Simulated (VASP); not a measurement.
# Mg (Fm-3m) in VASP: further runs, part 2 of 2

VASP 6.6.1. The steps go on from the part before.

**3. Single point, PBE**

This run uses another cell than the first one, of 23.09 Å³/atom.

Contents of INCAR:

```
PREC = Accurate ; ENCUT = 600
EDIFF = 1E-6 ; ISMEAR = 0
SIGMA = 0.1 ; LREAL = F
LASPH = T ; NELM = 120
ALGO = Normal ; ISIF = 2
LWAVE = F ; LCHARG = T
GGA = PE ; LELF = T
LVHAR = T ; NBANDS = 7
GGA_COMPAT = F
```

Contents of KPOINTS:

```
regular mesh
0
Gamma
  16 16 16
```

Contents of POSCAR:

```
Mg
1.0
    0.0000000000      2.2601413364      2.2601413364
    2.2601413364      0.0000000000      2.2601413364
    2.2601413364      2.2601413364      0.0000000000
Mg
1
Direct
    0.0000000000      0.0000000000      0.0000000000
```

Potentials or basis: VASP PAW PBE potentials, release 64 (Mg).

On the command line:

```
cat potpaw_PBE.64/Mg/POTCAR > POTCAR
mpirun -np 1 vasp_std > vasp.out
```

OUTCAR:

```text
PREC = Accurate
   ENCUT = 600
   EDIFF = 1E-6
   ISMEAR = 0
   LREAL = F
   LASPH = T
   NELM = 120
   ISIF = 2
   GGA = PE

 ion  position               nearest neighbor table
   1  0.000  0.000  0.000-

  LATTYP: Found a face centered cubic cell.
 ALAT       =     4.5202826728

  Lattice vectors:

 A1 = (   0.0000000000,   2.2601413364,   2.2601413364)
 A2 = (   2.2601413364,   0.0000000000,   2.2601413364)
 A3 = (   2.2601413364,   2.2601413364,   0.0000000000)

Analysis of symmetry for initial positions (statically):
=====================================================================
 Subroutine PRICEL returns:
 Original cell was already a primitive cell.

 Routine SETGRP: Setting up the symmetry group for a
 face centered cubic supercell.

 Subroutine GETGRP returns: Found 48 space group operations
 (whereof 48 operations were pure point group operations)
 out of a pool of 48 trial point group operations.

The static configuration has the point symmetry O_h .

Analysis of symmetry for dynamics (positions and initial velocities):
=====================================================================
 Subroutine PRICEL returns:
 Original cell was already a primitive cell.

 Routine SETGRP: Setting up the symmetry group for a
 face centered cubic supercell.

 Subroutine GETGRP returns: Found 48 space group operations
 (whereof 48 operations were pure point group operations)
 out of a pool of 48 trial point group operations.

The dynamic configuration has the point symmetry O_h .

 Subroutine INISYM returns: Found 48 space group operations
 (whereof 48 operations are pure point group operations),
 and found     1 'primitive' translations

----------------------------------------------------------------------------------------

[... 107 lines left out ...]
   IALGO  =     38    algorithm
   IMIX   =      4    mixing-type and parameters
     AMIX     =   0.40;   BMIX     =  1.00
     AMIX_MAG =   1.60;   BMIX_MAG =  1.00
  volume/ion in A,a.u.               =      23.09       155.82
  Fermi-wavevector in a.u.,A,eV,Ry     =   0.724335  1.368794  7.138441  0.524661
  Thomas-Fermi vector in A             =   1.814778
   LORBIT       =      0    0 simple, 1 ext, 2 COOP (PROOUT), +10 PAW based schemes
   GGA     = PE    functional components
   LHFCALC =     F    Hartree Fock is set to
   AEXX    =    0.0000 exact exchange contribution
   IVDW    =     0    specifies the selected vdW correction
   LEPSILON=     F    determine dielectric tensor
   LRPA    =     F    only Hartree local field effects (RPA)
 non-spin polarized calculation
 Gauss-broadening in eV      SIGMA  =   0.10
  energy-cutoff  :      600.00
  volume of cell :       23.09
 maximum number of plane-waves:       785
 NGX is ok and might be reduce to    28
   NGX = 13   NGY = 13   NGZ = 13

 number of electron       2.0000000 magnetization

 Free energy of the ion-electron system (eV)
  ---------------------------------------------------
  ext. energy  EPLUGINS =         0.00000000
  ---------------------------------------------------
  free energy    TOTEN  =        -1.49302835 eV

  energy without entropy =       -1.49022775  energy(sigma->0) =       -1.49162805

 E-fermi :   2.5808     XC(G=0):  -8.4738

 val. band max:        2.5381251596   @ k =  -0.3750   0.1875   0.0625
 cond. band min:       2.5815177575   @ k =  -0.4375   0.4375   0.0000
 fundamental gap:      0.0433925979
 Fermi energy:         2.5808190382

 k-point     1 :       0.0000    0.0000    0.0000
  band No.  band energies     occupation
      1      -4.3043      2.00000
      2      14.9147      0.00000
      3      14.9147      0.00000
      4      14.9147      0.00000
      5      16.8156      0.00000
      6      16.8156      0.00000
      7      16.8156      0.00000
[... 221 lines left out ...]
 k-point    24 :      -0.0625    0.0625    0.0000
  band No.  band energies     occupation
      1      -4.0737      2.00000
      2      12.6004      0.00000
      3      13.4020      0.00000
      4      15.1389      0.00000
      5      16.9834      0.00000
      6      17.1791      0.00000
      7      17.7892      0.00000

 [... further k-points ...]

------------------------ aborting loop because EDIFF is reached ----------------------------------------

  FORCE on cell =-STRESS in cart. coord.  units (eV):
  Direction    XX          YY          ZZ          XY          YZ          ZX
  --------------------------------------------------------------------------------------
  -------------------------------------------------------------------------------------
  Total       -0.0102729     -0.0102729     -0.0102729     -0.0000000     -0.0000000      0.0000000
  in kB       -0.7127999     -0.7127999     -0.7127999     -0.0000000     -0.0000000      0.0000000
  external PRESSURE =      -0.7127999 kB  Pullay stress =       0.0000000 kB

 VOLUME and BASIS-vectors are now :
 -----------------------------------------------------------------------------
  energy-cutoff  :      600.00
  volume of cell :       23.09
      direct lattice vectors                 reciprocal lattice vectors
     0.000000000  2.260141336  2.260141336    -0.221225103  0.221225103  0.221225103
     2.260141336  0.000000000  2.260141336     0.221225103 -0.221225103  0.221225103
     2.260141336  2.260141336  0.000000000     0.221225103  0.221225103 -0.221225103

 POSITION                                       TOTAL-FORCE (eV/Angst)
 -----------------------------------------------------------------------------------
      0.00000      0.00000      0.00000         0.000000     -0.000000      0.000000
 -----------------------------------------------------------------------------------
    total drift:                               -0.000000     -0.000000     -0.000000

  FREE ENERGIE OF THE ION-ELECTRON SYSTEM (eV)
  ---------------------------------------------------
  free  energy   TOTEN  =        -1.4930283528 eV

  energy  without entropy=       -1.4902277540  energy(sigma->0) =       -1.49162805
```

OSZICAR:

```text
N       E                     dE             d eps       ncg     rms          rms(c)
DAV:   1    -0.753876759161E+00   -0.75388E+00   -0.83498E+02  2142   0.218E+02
DAV:   2    -0.149711870728E+01   -0.74324E+00   -0.72456E+00  2611   0.117E+01
DAV:   3    -0.150017470615E+01   -0.30560E-02   -0.30554E-02  2835   0.848E-01
DAV:   4    -0.150017951773E+01   -0.48116E-05   -0.48114E-05  2870   0.235E-02
DAV:   5    -0.150017952563E+01   -0.78996E-08   -0.82467E-08  2898   0.610E-04    0.654E-01
DAV:   6    -0.149681601857E+01    0.33635E-02   -0.42809E-04  2485   0.130E-01    0.418E-01
DAV:   7    -0.149302200022E+01    0.37940E-02   -0.17543E-03  2506   0.227E-01    0.240E-02
DAV:   8    -0.149302860604E+01   -0.66058E-05   -0.92479E-06  3087   0.180E-02    0.515E-03
DAV:   9    -0.149302835280E+01    0.25323E-06   -0.61296E-07  2632   0.317E-03
   1 F= -.14930284E+01 E0= -.14916281E+01  d E =-.280060E-02
```

Run time: 14 s. Hardware: 1 thread of AMD EPYC 9R45 (Zen 5), shared host; peak memory 0.14 GiB.

What came out:

- Free energy: -1.4930 eV
- Pressure: -0.1 GPa
- Band gap on the k mesh: zero (bands 1 and 2 overlap by 2.73 eV)

Levels at points of the mesh, in eV from the Fermi level:
| k point | band 1 | band 2 | band 3 | band 4 | band 5 |
| --- | --- | --- | --- | --- | --- |
| (0.00, 0.00, 0.00) | -6.89 | 12.33 | 12.33 | 12.33 | 14.23 |
| (0.50, 0.00, 0.00) | -1.68 | -1.28 | 11.25 | 11.25 | 12.04 |
| (0.50, 0.50, 0.00) | -0.21 | 0.80 | 6.09 | 6.93 | 6.93 |
